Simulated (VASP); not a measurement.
# CaCdF4 (P4/mmm) in VASP: notebook, part 2 of 2

VASP 6.6.1. The steps go on from the part before.

## Step 4: Single point, r2SCAN

This run uses another cell than the first one, of 13.23 Å³/atom.

Input file POSCAR:

```
CaCdF4
1.0
    3.8286743881      0.0000000000      0.0000000000
    0.0000000000      3.8286743881      0.0000000000
    0.0000000000      0.0000000000      5.4148614232
Ca F Cd
1 4 1
Direct
    0.0000000000      0.0000000000      0.0000000000
    0.0000000000      0.5000000000      0.7492315137
    0.0000000000      0.5000000000      0.2507684863
    0.5000000000      0.0000000000      0.2507684863
    0.5000000000      0.0000000000      0.7492315137
    0.5000000000      0.5000000000      0.5000000000
```

Input file INCAR.step1:

```
SYSTEM = CaCdF4
  PREC = Accurate
  ENCUT = 520
  ISMEAR = 0
  SIGMA = 0.01
  LREAL = .FALSE.
  LASPH = .TRUE.
  NELM = 60
  NBANDS = 34
  GGA = PE
  ALGO = Normal
  EDIFF = 1E-4
  LWAVE = .TRUE.
  LCHARG = .FALSE.
```

Input file INCAR.step2:

```
SYSTEM = CaCdF4
  PREC = Accurate
  ENCUT = 520
  EDIFF = 1E-6
  ISMEAR = 0
  SIGMA = 0.01
  LREAL = .FALSE.
  LASPH = .TRUE.
  NELM = 60
  ALGO = Normal
  ISIF = 2
  LWAVE = .FALSE.
  LCHARG = .TRUE.
  METAGGA = R2SCAN
  LMIXTAU = .TRUE.
  LELF = .TRUE.
  LVHAR = .TRUE.
  NBANDS = 34
  ISTART = 1
```

Input file KPOINTS:

```
regular mesh
0
G
  6 6 6
  0 0 0
```

Potentials or basis: VASP PAW PBE potentials, release 64 (Ca_sv, F, Cd).

Launch:

```
$ cat potpaw_PBE.64/Ca_sv/POTCAR potpaw_PBE.64/F/POTCAR potpaw_PBE.64/Cd/POTCAR > POTCAR
$ cp INCAR.step1 INCAR
$ mpirun -np 1 vasp_std > vasp.out
$ cp INCAR.step2 INCAR
$ mpirun -np 1 vasp_std > vasp.out
```

OUTCAR:

```text
SYSTEM = CaCdF4
   PREC = Accurate
   ENCUT = 520
   EDIFF = 1E-6
   ISMEAR = 0
   LREAL = .FALSE.
   LASPH = .TRUE.
   NELM = 60
   ISIF = 2
   METAGGA = R2SCAN
   ISTART = 1

 ion  position               nearest neighbor table
   1  0.000  0.000  0.000-   2 2.35   3 2.35   4 2.35   5 2.35   2 2.35   3 2.35   4 2.35   5 2.35

   2  0.000  0.500  0.749-   6 2.34   6 2.34   1 2.35   1 2.35
   3  0.000  0.500  0.251-   6 2.34   6 2.34   1 2.35   1 2.35
   4  0.500  0.000  0.251-   6 2.34   6 2.34   1 2.35   1 2.35
   5  0.500  0.000  0.749-   6 2.34   6 2.34   1 2.35   1 2.35
   6  0.500  0.500  0.500-   2 2.34   3 2.34   4 2.34   5 2.34   4 2.34   5 2.34   2 2.34   3 2.34

  LATTYP: Found a simple tetragonal cell.
 ALAT       =     3.8286743881
 C/A-ratio  =     1.4142914425

  Lattice vectors:

 A1 = (   3.8286743881,   0.0000000000,   0.0000000000)
 A2 = (   0.0000000000,   3.8286743881,   0.0000000000)
 A3 = (   0.0000000000,   0.0000000000,   5.4148614232)

Analysis of symmetry for initial positions (statically):
=====================================================================
 Subroutine PRICEL returns:
 Original cell was already a primitive cell.

 Routine SETGRP: Setting up the symmetry group for a
 simple tetragonal supercell.

 Subroutine GETGRP returns: Found 16 space group operations
 (whereof 16 operations were pure point group operations)
 out of a pool of 16 trial point group operations.

The static configuration has the point symmetry D_4h.

Analysis of symmetry for dynamics (positions and initial velocities):
=====================================================================
 Subroutine PRICEL returns:
 Original cell was already a primitive cell.

 Routine SETGRP: Setting up the symmetry group for a
 simple tetragonal supercell.

 Subroutine GETGRP returns: Found 16 space group operations
 (whereof 16 operations were pure point group operations)
[... 126 lines left out ...]
   EFERMI_NEDOS =   21; number of points for ismear=-14 and -15
   IALGO  =     38    algorithm
   IMIX   =      4    mixing-type and parameters
     AMIX     =   0.40;   BMIX     =  1.00
     AMIX_MAG =   1.60;   BMIX_MAG =  1.00
  volume/ion in A,a.u.               =      13.23        89.27
  Fermi-wavevector in a.u.,A,eV,Ry     =   1.403363  2.651972 26.795700  1.969428
  Thomas-Fermi vector in A             =   2.526033
   LORBIT       =      0    0 simple, 1 ext, 2 COOP (PROOUT), +10 PAW based schemes
   METAGGA = R2SCAN    functional components
   LHFCALC =     F    Hartree Fock is set to
   AEXX    =    0.0000 exact exchange contribution
   IVDW    =     0    specifies the selected vdW correction
   LEPSILON=     F    determine dielectric tensor
   LRPA    =     F    only Hartree local field effects (RPA)
 non-spin polarized calculation
 Gauss-broadening in eV      SIGMA  =   0.01
  energy-cutoff  :      520.00
  volume of cell :       79.38
 maximum number of plane-waves:      2180
   NGX = 15   NGY = 15   NGZ = 21

 number of electron      49.9999974 magnetization

 Free energy of the ion-electron system (eV)
  ---------------------------------------------------
  ext. energy  EPLUGINS =         0.00000000
  ---------------------------------------------------
  free energy    TOTEN  =       -59.65261294 eV

  energy without entropy =      -59.65261294  energy(sigma->0) =      -59.65261294

 E-fermi :  -1.2686     XC(G=0): -10.6721

 val. band max:       -1.4458128514   @ k =   0.5000   0.5000   0.5000
 cond. band min:       3.4976357454   @ k =   0.0000   0.0000   0.0000
 fundamental gap:      4.9434485968
 Fermi energy:        -1.2685687915

 k-point     1 :       0.0000    0.0000    0.0000
  band No.  band energies     occupation
      1     -38.9846      2.00000
      2     -23.1773      2.00000
      3     -23.1023      2.00000
      4     -22.5973      2.00000
      5     -22.2660      2.00000
      6     -19.1344      2.00000
[... 877 lines left out ...]
     33      10.1733      0.00000
     34      12.9579      0.00000

 [... further k-points ...]
[... 5 lines left out ...]
  --------------------------------------------------------------------------------------
  -------------------------------------------------------------------------------------
  Total        0.4169016      0.4169016      0.4087465      0.0000000     -0.0000000     -0.0000000
  in kB        8.4151135      8.4151135      8.2505035      0.0000000     -0.0000000     -0.0000000
  external PRESSURE =       8.3602435 kB  Pullay stress =       0.0000000 kB

 VOLUME and BASIS-vectors are now :
 -----------------------------------------------------------------------------
  energy-cutoff  :      520.00
  volume of cell :       79.38
      direct lattice vectors                 reciprocal lattice vectors
     3.828674388  0.000000000  0.000000000     0.261187006  0.000000000  0.000000000
     0.000000000  3.828674388  0.000000000     0.000000000  0.261187006  0.000000000
     0.000000000  0.000000000  5.414861423     0.000000000  0.000000000  0.184676933

 POSITION                                       TOTAL-FORCE (eV/Angst)
 -----------------------------------------------------------------------------------
      0.00000      0.00000      0.00000        -0.000000      0.000000      0.000000
      0.00000      1.91434      4.05698        -0.000000     -0.000000      0.011226
      0.00000      1.91434      1.35788        -0.000000     -0.000000     -0.011226
      1.91434      0.00000      1.35788        -0.000000      0.000000     -0.011226
      1.91434      0.00000      4.05698         0.000000      0.000000      0.011226
      1.91434      1.91434      2.70743        -0.000000      0.000000      0.000000
 -----------------------------------------------------------------------------------
    total drift:                                0.000000      0.000000      0.000000

  FREE ENERGIE OF THE ION-ELECTRON SYSTEM (eV)
  ---------------------------------------------------
  free  energy   TOTEN  =       -59.6526129436 eV

  energy  without entropy=      -59.6526129436  energy(sigma->0) =      -59.65261294
```

OUTCAR.step1:

```text
SYSTEM = CaCdF4
   PREC = Accurate
   ENCUT = 520
   ISMEAR = 0
   LREAL = .FALSE.
   LASPH = .TRUE.
[... 1126 lines left out ...]
      1.91434      0.00000      1.35788         0.000000     -0.000000     -0.102753
      1.91434      0.00000      4.05698        -0.000000     -0.000000      0.102753
      1.91434      1.91434      2.70743         0.000000     -0.000000      0.000000
 -----------------------------------------------------------------------------------
    total drift:                                0.000000      0.000000      0.000000

  FREE ENERGIE OF THE ION-ELECTRON SYSTEM (eV)
  ---------------------------------------------------
  free  energy   TOTEN  =       -28.1688209096 eV

  energy  without entropy=      -28.1688209096  energy(sigma->0) =      -28.16882091
```

OSZICAR.step1:

```text
N       E                     dE             d eps       ncg     rms          rms(c)
DAV:   1     0.481080643227E+03    0.48108E+03   -0.28033E+04  2720   0.151E+03
DAV:   2     0.953526349885E+00   -0.48013E+03   -0.45931E+03  3008   0.412E+02
DAV:   3    -0.308335680428E+02   -0.31787E+02   -0.31574E+02  3088   0.114E+02
DAV:   4    -0.317324209213E+02   -0.89885E+00   -0.89690E+00  4514   0.145E+01
DAV:   5    -0.317377318282E+02   -0.53109E-02   -0.53099E-02  3096   0.112E+00    0.125E+01
DAV:   6    -0.282810422536E+02    0.34567E+01   -0.11346E+01  3170   0.318E+01    0.737E+00
DAV:   7    -0.282046522607E+02    0.76390E-01   -0.10833E+00  2950   0.825E+00    0.542E+00
DAV:   8    -0.281735575506E+02    0.31095E-01   -0.32974E-01  3432   0.497E+00    0.925E-01
DAV:   9    -0.281661507085E+02    0.74068E-02   -0.63934E-02  3022   0.193E+00    0.307E-01
DAV:  10    -0.281675377212E+02   -0.13870E-02   -0.34810E-03  3132   0.502E-01    0.209E-01
DAV:  11    -0.281687881983E+02   -0.12505E-02   -0.13622E-03  2884   0.282E-01    0.945E-02
DAV:  12    -0.281688209096E+02   -0.32711E-04   -0.26716E-04  2874   0.107E-01
   1 F= -.28168821E+02 E0= -.28168821E+02  d E =-.100558E-78
```

Run time: 6.1 min. Hardware: 1 thread of Oxide Virtual Turin-like, shared host; peak memory 0.21 GiB.

Results:

- Free energy: -59.6526 eV
- Pressure: 0.8 GPa
- Largest force: 0.011 eV/Å
- Band gap on the k mesh: 4.94 eV (least direct gap 5.14 eV)

Forces on the atoms (eV/Å):
```
Ca   0.000  0.000  0.000
F    0.000  0.000  0.011
F    0.000  0.000 -0.011
F    0.000  0.000 -0.011
F    0.000  0.000  0.011
Cd   0.000  0.000  0.000
```

Caveat: the PAW data sets were made with another functional, which shifts forces and pressure a little. A k mesh can miss the band edges.

## Step 5: Relaxation of cell and atoms, PBE

This run uses another cell than the first one, of 12.23 Å³/atom.

Input file INCAR:

```
SYSTEM = CaCdF4
  ALGO = Normal
  EDIFF = 1E-6
  EDIFFG = -0.005
  ENCUT = 600
  GGA = PE
  IBRION = 2
  ISIF = 3
  ISMEAR = -1
  LASPH = .True.
  LCHARG = .False.
  LREAL = .False.
  LWAVE = .False.
  NELM = 60
  NSW = 80
  PREC = Accurate
  SIGMA = 0.02
```

Input file KPOINTS:

```
k-points
0
Gamma
  6 6 4
  0 0 0
```

Input file POSCAR:

```
CaCdF4
1.0
    3.7302368100      0.0000000000      0.0000000000
    0.0000000000      3.7302368100      0.0000000000
    0.0000000000      0.0000000000      5.2753514900
Ca F Cd
1 4 1
Direct
    0.0000000000      0.0000000000      0.0000000000
    0.0000000000      0.5000000000      0.7500000000
    0.0000000000      0.5000000000      0.2500000000
    0.5000000000      0.0000000000      0.2500000000
    0.5000000000      0.0000000000      0.7500000000
    0.5000000000      0.5000000000      0.5000000000
```

Launch:

```
$ cat potpaw_PBE.64/Ca_sv/POTCAR potpaw_PBE.64/F/POTCAR potpaw_PBE.64/Cd/POTCAR > POTCAR
$ mpirun -np 1 vasp_std > vasp.out
```

It took 7.1 min on 1 thread of Oxide Virtual Turin-like, shared host; peak memory 0.22 GiB.

It converged, with:

```yaml
Free_energy: -28.2219 eV
Relaxed_volume: 13.91 Å³/atom
Relaxed_cell: a = 3.894 Å, b = 3.894 Å, c = 5.506 Å, α = 90.00°, β = 90.00°, γ = 90.00°
Space_group_after_relaxing_to_0.1_Å: P4/mmm (No. 123)
Energy_gained_by_relaxing: 69.0 meV/atom
Ionic_steps: 10
Pressure_after_relaxing: 0.0 GPa
Largest_force_after_relaxing: 0.004 eV/Å
Band_gap_on_the_k_mesh: 4.04 eV (least direct gap 4.23 eV)
```

Forces in eV/Å, atoms in the order of the input:
```
Ca   0.000  0.000  0.000
F    0.000  0.000 -0.004
F    0.000  0.000  0.004
F    0.000  0.000  0.004
F    0.000  0.000 -0.004
Cd   0.000  0.000  0.000
```

The path:
| step | energy change (eV) | largest force (eV/Å) | pressure (GPa) | volume (Å³) |
| --- | --- | --- | --- | --- |
| 1 | 0.0000 | 0.1190 | 14.86 | 73.40 |
| 2 | -0.3923 | 0.0391 | -2.49 | 86.13 |
| 3 | -0.4136 | 0.0172 | 0.08 | 83.39 |
| 4 | -0.4136 | 0.0192 | -0.12 | 83.59 |
| 5 | -0.4137 | 0.0099 | 0.00 | 83.48 |
| 6 | -0.4137 | 0.0073 | 0.04 | 83.44 |
| 7 | -0.4137 | 0.0073 | 0.05 | 83.44 |
| 8 | -0.4137 | 0.0084 | 0.02 | 83.46 |
| 9 | -0.4137 | 0.0081 | 0.02 | 83.45 |
| 10 | -0.4137 | 0.0040 | 0.01 | 83.47 |

Final structure:
```yaml
crystal:
  lattice:
    - [3.89370, 0.00000, 0.00000]
    - [0.00000, 3.89370, 0.00000]
    - [0.00000, 0.00000, 5.50572]
  atoms:
    - { symbol: Ca, position: [0.00000, 0.00000, 0.00000] }
    - { symbol: F, position: [0.00000, 0.50000, 0.75062] }
    - { symbol: F, position: [0.00000, 0.50000, 0.24938] }
    - { symbol: F, position: [0.50000, 0.00000, 0.24938] }
    - { symbol: F, position: [0.50000, 0.00000, 0.75062] }
    - { symbol: Cd, position: [0.50000, 0.50000, 0.50000] }
```

Levels at points of the mesh, in eV from the valence-band top:
```
           k point  band 21  band 22  band 23  band 24  band 25  band 26  band 27  band 28  band 29  band 30
(0.00, 0.00, 0.00)    -0.67    -0.67    -0.36    -0.19    -0.19     4.04     8.20     9.20     9.89    10.07
(0.50, 0.00, 0.00)    -1.14    -1.11    -0.65    -0.42    -0.26     6.36     8.03     8.99     9.09     9.79
(0.50, 0.50, 0.00)    -0.38    -0.38    -0.38    -0.34    -0.09     6.99     8.39     8.93     9.71     9.71
(0.00, 0.00, 0.50)    -0.75    -0.75    -0.48    -0.28    -0.28     5.13     7.46     8.75     9.19    10.03
(0.50, 0.00, 0.50)    -1.35    -1.21    -1.14    -0.78    -0.64     6.57     9.01     9.02     9.25     9.63
(0.50, 0.50, 0.50)    -1.03    -0.61    -0.46    -0.42     0.00     7.47     8.09     9.13     9.13     9.36
```

## Step 6: Overview

```csv
task,level,cell,k mesh,cutoff (eV),smearing,gap on the mesh (eV),pressure (GPa),largest force (eV/Å)
single point,PBE,"a = 3.888, b = 3.888, c = 5.497 Å, 6 atoms, atomic positions A",6 × 6 × 4,520,fermi-dirac 0.02 eV,4.06,0.4,0.01
single point,PBE,"a = 3.829, b = 3.829, c = 5.415 Å, 6 atoms, atomic positions B",6 × 6 × 6,520,fermi-dirac 0.02 eV,4.26,4.9,0.10
single point,r2SCAN,"a = 3.829, b = 3.829, c = 5.415 Å, 6 atoms, atomic positions B",6 × 6 × 6,520,gaussian 0.01 eV,4.94,0.8,0.01
relaxation of cell and atoms,PBE,"relaxed from a = 3.730, b = 3.730, c = 5.275 Å, 6 atoms, atomic positions C",6 × 6 × 4,600,fermi-dirac 0.02 eV,4.04,0.0,-
```

Alike in all rows: potentials or basis VASP PAW PBE potentials, release 64 (Ca_sv, F, Cd); no spin polarisation.

Caveats: the cell stands under pressure (at least some runs); the PAW data sets were made with another functional, which shifts forces and pressure a little (at least some runs).

Absolute energies hang on the potentials; compare differences alone.
